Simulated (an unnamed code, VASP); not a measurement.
## I: VASP beside the unnamed code

```xyz
2
Lattice="3.6353 0.0000 0.0000 -1.8177 3.1483 0.0000 0.0000 0.0000 4.8971" Properties=species:S:1:pos:R:3 pbc="T T T"
I     0.0000    2.0989    1.2243
I     1.8177    1.0494    3.6728
```

Change from the starting cell: volume scaled by 0.84, LAPW.

Alike in both runs: task single point; functional LDA; k mesh 12 × 12 × 7; occupations fermi-dirac, width 0.08 eV; no spin polarisation.

|  | VASP | unnamed code |
| --- | --- | --- |
| version | VASP 6.6.1 | unnamed code |
| potentials or method | VASP PAW LDA potentials, release 64 (I), cutoff 520 eV | all-electron LAPW, scalar-relativistic |

|  | VASP | unnamed code | unnamed code less VASP |
| --- | --- | --- | --- |
| pressure (GPa) | 7.7 | 7.7 | +0.01 |

LDA's correlation is that of Perdew and Zunger in VASP and of Perdew and Wang (1992) in the unnamed code. The unnamed code ran all-electron here, and VASP with PAW potentials.

Neither program's run includes spin-orbit coupling.

How long it took:

|  | VASP | unnamed code |
| --- | --- | --- |
| wall time | not given | 15 s |
| run on | 1 core | 1 thread |
| processor | AMD EPYC 9R45 (Zen 5) | Arm Neoverse V2 |
| launch command | `mpirun -np 1 vasp_std > vasp.out` | `dft run input.yaml --threads 1 --pin off --max-ram 2048MiB --backend cpu --events-out ev --progress --plain --runs-dir out` |

Each run was timed once on a shared host, so it is rough. A run may also have computed things that aren't shown. The unnamed code was a development build.
